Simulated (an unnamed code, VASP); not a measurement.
# PbI2: VASP beside the unnamed code

```
CELL_PARAMETERS angstrom
4.55500 0.00000 0.00000
-2.27750 3.94475 0.00000
0.00000 0.00000 6.97700
ATOMIC_POSITIONS crystal
Pb 0.00000 0.00000 0.00000
I 0.33333 0.66667 0.26500
I 0.66350 0.32700 0.73500
```

Alike in both runs: task single point; functional LDA; k mesh 6 × 6 × 4; no spin polarisation.

|  | VASP | unnamed code |
| --- | --- | --- |
| version | VASP 6.6.1 | unnamed code |
| potentials or method | VASP PAW LDA potentials, release 64 (Pb_d, I), cutoff 500 eV | plane waves, PAW |
| occupations | gaussian, width 0.01 eV | fixed |
| valence electrons in the cell | 28 | 48 |

```csv
,VASP,unnamed code,unnamed code less VASP
rms of the force components (eV/Å),0.032,0.037,+0.0050
```

LDA's correlation is that of Perdew and Zunger in VASP and of Perdew and Wang (1992) in the unnamed code. Atom by atom the forces differ by 0.006 eV/Å (rms over components). VASP's potentials hold 28 valence electrons a cell and the unnamed code's 48, so a difference there can come from the potentials and not from the codes.

Neither program's run includes spin-orbit coupling.
